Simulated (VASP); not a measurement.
# InSb2 (P4_2/mnm) in VASP: notebook, part 2 of 2

VASP 6.6.1. Earlier steps stand in the parts before.

## Step 4: Single point, r2SCAN

This run uses another cell than the first one, of 34.12 Å³/atom.

File POSCAR:

```
InSb2
1.0
    6.7441280484      0.0000000000      0.0000000000
    0.0000000000      6.7441280484      0.0000000000
    0.0000000000      0.0000000000      4.5005469762
In Sb
2 4
Direct
    0.0000000000      0.0000000000      0.0000000000
    0.5000000000      0.5000000000      0.5000000000
    0.3090433690      0.3090433690      0.0000000000
    0.1909566310      0.8090433690      0.5000000000
    0.6909566310      0.6909566310      0.0000000000
    0.8090433690      0.1909566310      0.5000000000
```

File INCAR.step1:

```
ALGO = Normal ; EDIFF = 1E-4
ENCUT = 520 ; GGA = PE
ISMEAR = 0 ; LASPH = T
LCHARG = F ; LREAL = F
LWAVE = T ; NBANDS = 32
NELM = 60 ; PREC = Accurate
SIGMA = 0.1
```

File INCAR.step2:

```
ALGO = Normal ; EDIFF = 1E-6
ENCUT = 520 ; ISIF = 2
ISMEAR = 0 ; ISTART = 1
LASPH = T ; LCHARG = T
LELF = T ; LMIXTAU = T
LREAL = F ; LVHAR = T
LWAVE = F ; METAGGA = R2SCAN
NBANDS = 32 ; NELM = 60
PREC = Accurate ; SIGMA = 0.1
```

File KPOINTS:

```
k-points
0
Gamma
  6 6 8
```

Potentials or basis: VASP PAW PBE potentials, release 64 (In_d, Sb).

Started as:

```
> cat potpaw_PBE.64/In_d/POTCAR potpaw_PBE.64/Sb/POTCAR > POTCAR
> cp INCAR.step1 INCAR
> mpirun -np 1 vasp_std > vasp.out
> cp INCAR.step2 INCAR
> mpirun -np 1 vasp_std > vasp.out
```

OUTCAR:

```text
EDIFF = 1E-6
   ENCUT = 520
   ISIF = 2
   ISMEAR = 0
   ISTART = 1
   LASPH = T
   LREAL = F
   METAGGA = R2SCAN
   NELM = 60
   PREC = Accurate

 ion  position               nearest neighbor table
   1  0.000  0.000  0.000-   4 2.89   6 2.89   4 2.89   6 2.89   5 2.95   3 2.95
   2  0.500  0.500  0.500-   3 2.89   5 2.89   3 2.89   5 2.89   4 2.95   6 2.95
   3  0.309  0.309  0.000-   2 2.89   2 2.89   1 2.95   5 3.64
   4  0.191  0.809  0.500-   1 2.89   1 2.89   2 2.95   6 3.64
   5  0.691  0.691  0.000-   2 2.89   2 2.89   1 2.95   3 3.64
   6  0.809  0.191  0.500-   1 2.89   1 2.89   2 2.95   4 3.64

  LATTYP: Found a simple tetragonal cell.
 ALAT       =     6.7441280484
 C/A-ratio  =     0.6673282215

  Lattice vectors:

 A1 = (   6.7441280484,   0.0000000000,   0.0000000000)
 A2 = (   0.0000000000,   6.7441280484,   0.0000000000)
 A3 = (   0.0000000000,   0.0000000000,   4.5005469762)

Analysis of symmetry for initial positions (statically):
=====================================================================
 Subroutine PRICEL returns:
 Original cell was already a primitive cell.

 Routine SETGRP: Setting up the symmetry group for a
 simple tetragonal supercell.

 Subroutine GETGRP returns: Found 16 space group operations
 (whereof  8 operations were pure point group operations)
 out of a pool of 16 trial point group operations.

The static configuration has the point symmetry D_2h.
 The point group associated with its full space group is D_4h.

Analysis of symmetry for dynamics (positions and initial velocities):
=====================================================================
 Subroutine PRICEL returns:
 Original cell was already a primitive cell.

 Routine SETGRP: Setting up the symmetry group for a
 simple tetragonal supercell.

 Subroutine GETGRP returns: Found 16 space group operations
 (whereof  8 operations were pure point group operations)
 out of a pool of 16 trial point group operations.

The dynamic configuration has the point symmetry D_2h.
 The point group associated with its full space group is D_4h.

 Subroutine INISYM returns: Found 16 space group operations
 (whereof  8 operations are pure point group operations),
 and found     1 'primitive' translations

----------------------------------------------------------------------------------------

                                     Primitive cell

  volume of cell :     204.6996

  direct lattice vectors                    reciprocal lattice vectors
     6.744128048  0.000000000  0.000000000     0.148277137  0.000000000  0.000000000
     0.000000000  6.744128048  0.000000000     0.000000000  0.148277137  0.000000000
     0.000000000  0.000000000  4.500546976     0.000000000  0.000000000  0.222195214

  length of vectors
     6.744128048  6.744128048  4.500546976     0.148277137  0.148277137  0.222195214

  position of ions in fractional coordinates (direct lattice)
     0.000000000  0.000000000  0.000000000
     0.500000000  0.500000000  0.500000000
     0.309043369  0.309043369  0.000000000
     0.190956631  0.809043369  0.500000000
     0.690956631  0.690956631  0.000000000
     0.809043369  0.190956631  0.500000000

  ion indices of the primitive-cell ions
   primitive index   ion index
                 1           1
                 2           2
[... 34 lines left out ...]
  0.166667  0.000000  0.000000      4.000000
  0.333333  0.000000  0.000000      4.000000
  0.500000  0.000000  0.000000      2.000000
  0.166667  0.166667  0.000000      4.000000
  0.333333  0.166667  0.000000      8.000000
[... 16 lines left out ...]
  0.333333  0.000000  0.250000      8.000000
  0.500000  0.000000  0.250000      4.000000
 [... further k-points ...]
   k-points           NKPTS =     50   k-points in BZ     NKDIM =     50   number of bands    NBANDS=     32
   number of dos      NEDOS =    301   number of ions     NIONS =      6
   total plane-waves  NPLWV =  90000
   dimension x,y,z NGX =    50 NGY =   50 NGZ =   36
   dimension x,y,z NGXF=   100 NGYF=  100 NGZF=   72
   ions per type =               2   4
   NGX,Y,Z   is equivalent  to a cutoff of  12.33, 12.33, 13.30 a.u.
   NGXF,Y,Z  is equivalent  to a cutoff of  24.65, 24.65, 26.60 a.u.
 SYSTEM =  unknown system
   PREC   = accura    normal or accurate (medium, high low for compatibility)
   ISTART =      1    job   : 0-new  1-cont  2-samecut
   ICHARG =      0    charge: 1-file 2-atom 10-const
   ISPIN  =      1    spin polarized calculation?
   LNONCOLLINEAR =      F non collinear calculations
   LSORBIT =      F    spin-orbit coupling
   LASPH  =      T    aspherical Exc in radial PAW
   ENCUT  =  520.0 eV  38.22 Ry    6.18 a.u.  12.54 12.54  8.37*2*pi/ulx,y,z
   NELM   =     60;   NELMIN=  2; NELMDL=  0     # of ELM steps
   EDIFF  = 0.1E-05   stopping-criterion for ELM
   LREAL  =      F    real-space projection
   EDIFFG = 0.1E-04   stopping-criterion for IOM
   NSW    =      0    number of steps for IOM
   IBRION =     -1    ionic relax: 0-MD 1-quasi-New 2-CG
   NFREE  =      0    steps in history (QN), initial steepest desc. (CG)
   ISIF   =      2    stress and relaxation
   ISYM   =      2    0-nonsym 1-usesym 2-fastsym
   POTIM  = 0.5000    time-step for ionic-motion
   TEBEG  =    0.0;   TEEND  =   0.0 temperature during run
   PSTRESS=    0.0 pullay stress
   NELECT =      46.0000    total number of electrons
   NUPDOWN=      -1.0000    fix difference up-down
   EMIN   =  10.00;   EMAX   =-10.00  energy-range for DOS
   EFERMI =   0.00;   METHOD = LEGACY
   ISMEAR =     0;   SIGMA  =   0.10  broadening in eV -4-tet -1-fermi 0-gaus
   EFERMI_NEDOS =   21; number of points for ismear=-14 and -15
   IALGO  =     38    algorithm
   IMIX   =      4    mixing-type and parameters
     AMIX     =   0.40;   BMIX     =  1.00
     AMIX_MAG =   1.60;   BMIX_MAG =  1.00
  volume/ion in A,a.u.               =      34.12       230.23
  Fermi-wavevector in a.u.,A,eV,Ry     =   0.995303  1.880849 13.478302  0.990627
  Thomas-Fermi vector in A             =   2.127313
   LORBIT       =      0    0 simple, 1 ext, 2 COOP (PROOUT), +10 PAW based schemes
   METAGGA = R2SCAN    functional components
   LHFCALC =     F    Hartree Fock is set to
   AEXX    =    0.0000 exact exchange contribution
   IVDW    =     0    specifies the selected vdW correction
   LEPSILON=     F    determine dielectric tensor
   LRPA    =     F    only Hartree local field effects (RPA)
 non-spin polarized calculation
 Gauss-broadening in eV      SIGMA  =   0.10
  energy-cutoff  :      520.00
  volume of cell :      204.70
 maximum number of plane-waves:      5561
   NGX = 25   NGY = 25   NGZ = 17

 number of electron      46.0000003 magnetization

 Free energy of the ion-electron system (eV)
  ---------------------------------------------------
  ext. energy  EPLUGINS =         0.00000000
  ---------------------------------------------------
  free energy    TOTEN  =      -145.12393732 eV

  energy without entropy =     -145.09494371  energy(sigma->0) =     -145.10944051

 E-fermi :   5.0058     XC(G=0):  -9.3980

 val. band max:        4.9946969360   @ k =   0.3333   0.1667   0.5000
 cond. band min:       5.0137000115   @ k =   0.3333   0.3333   0.2500
 fundamental gap:      0.0190030755
 Fermi energy:         5.0057775940

 k-point     1 :       0.0000    0.0000    0.0000
  band No.  band energies     occupation
      1     -10.2815      2.00000
      2     -10.2190      2.00000
      3     -10.1708      2.00000
      4     -10.1708      2.00000
      5     -10.0718      2.00000
      6     -10.0616      2.00000
[... 829 lines left out ...]
     31      10.3276      0.00000
     32      10.3276      0.00000

 [... further k-points ...]

------------------------ aborting loop because EDIFF is reached ----------------------------------------

  FORCE on cell =-STRESS in cart. coord.  units (eV):
  Direction    XX          YY          ZZ          XY          YZ          ZX
  --------------------------------------------------------------------------------------
  -------------------------------------------------------------------------------------
  Total       -0.0088026     -0.0088026      0.0328257     -0.0000000      0.0000000      0.0000000
  in kB       -0.0688975     -0.0688975      0.2569257     -0.0000000      0.0000000      0.0000000
  external PRESSURE =       0.0397102 kB  Pullay stress =       0.0000000 kB

 VOLUME and BASIS-vectors are now :
 -----------------------------------------------------------------------------
  energy-cutoff  :      520.00
  volume of cell :      204.70
      direct lattice vectors                 reciprocal lattice vectors
     6.744128048  0.000000000  0.000000000     0.148277137  0.000000000  0.000000000
     0.000000000  6.744128048  0.000000000     0.000000000  0.148277137  0.000000000
     0.000000000  0.000000000  4.500546976     0.000000000  0.000000000  0.222195214

 POSITION                                       TOTAL-FORCE (eV/Angst)
 -----------------------------------------------------------------------------------
      0.00000      0.00000      0.00000         0.000000      0.000000      0.000000
      3.37206      3.37206      2.25027         0.000000      0.000000      0.000000
      2.08423      2.08423      0.00000        -0.003224     -0.003224      0.000000
      1.28784      5.45629      2.25027         0.003224     -0.003224      0.000000
      4.65990      4.65990      0.00000         0.003224      0.003224     -0.000000
      5.45629      1.28784      2.25027        -0.003224      0.003224      0.000000
 -----------------------------------------------------------------------------------
    total drift:                                0.000000     -0.000000      0.000000

  FREE ENERGIE OF THE ION-ELECTRON SYSTEM (eV)
  ---------------------------------------------------
  free  energy   TOTEN  =      -145.1239373207 eV

  energy  without entropy=     -145.0949437076  energy(sigma->0) =     -145.10944051
```

Wall time 17 min (1 thread of Intel Xeon 6975P-C (Granite Rapids), shared host); peak memory 0.5 GiB.

Results:

```
Free energy            : -145.1239 eV
Pressure               : 0.0 GPa
Largest force          : 0.005 eV/Å
Band gap on the k mesh : zero (bands 23 and 24 overlap by 1.59 eV)
```

Forces in eV/Å, atoms in the order of the input:
```
In   0.000  0.000  0.000
In   0.000  0.000  0.000
Sb  -0.003 -0.003  0.000
Sb   0.003 -0.003  0.000
Sb   0.003  0.003  0.000
Sb  -0.003  0.003  0.000
```

Caveat: the PAW data sets were made with another functional, which shifts forces and pressure a little; spin-orbit coupling is left out, which moves the levels of the heavy elements.

## Step 5: The runs side by side

```tsv
cell	k mesh	gap on the mesh (eV)	pressure (GPa)	largest force (eV/Å)
a = 6.414, b = 6.414, c = 4.131 Å, 6 atoms, atomic positions A	4 × 4 × 4	none	12.2	0.41
a = 6.798, b = 6.798, c = 4.412 Å, 6 atoms, atomic positions B	4 × 4 × 4	none	0.0	0.04
a = 6.744, b = 6.744, c = 4.501 Å, 6 atoms, atomic positions C	6 × 6 × 8	none	0.0	-
```

Alike in all rows: task single point; level r2SCAN; potentials or basis VASP PAW PBE potentials, release 64 (In_d, Sb); no spin polarisation; cutoff (eV) 520; smearing gaussian 0.1 eV.

Caveats: some runs use coarse meshes; the PAW data sets were made with another functional, which shifts forces and pressure a little; spin-orbit coupling is left out, which moves the levels of the heavy elements.

Absolute energies hang on the potentials; compare differences alone.

The gap in the log of VASP goes by the Fermi energy; the results here count the filled bands.